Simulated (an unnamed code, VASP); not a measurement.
# One calculation of Sc, two programs

```
Sc
1.0
     0.00000    2.46655    1.92391
     2.46655    0.00000    1.92391
     2.46655    2.46655    0.00000
Sc
1
Direct
  0.00000 0.00000 0.00000
```

Alike in both runs: task single point; functional PBE; k mesh 20 × 20 × 20; occupations gaussian, width 0.15 eV; no spin polarisation.

```csv
,VASP,unnamed code
version,VASP 6.6.1,unnamed code
potentials or method,"VASP PAW PBE potentials, release 64 (Sc_sv)","scalar-relativistic, plane waves, PAW"
plane-wave cutoff (eV),520,420
valence electrons in the cell,11,11
```

|  | VASP | unnamed code | unnamed code less VASP |
| --- | --- | --- | --- |
| gap on the k mesh at the Fermi level (eV) | none | none | - |
| pressure (GPa) | 3.4 | 3.3 | -0.04 |
| traceless stress, the component that is largest in VASP (GPa) | 1.41 | 1.39 | -0.016 |

A gap of «none» marks a metal or a gap that the smearing closes.

How long it took:

- unnamed code: 11 s of wall time on 1 thread (processor not recorded), started by `dft run input.yaml --threads 1 --pin off --max-ram 1228MiB --backend cpu --events-out ev --progress --plain --runs-dir out`.

Each run was timed once on a shared host, so it is rough. A time includes anything else that the run computed. The unnamed code was a development build.
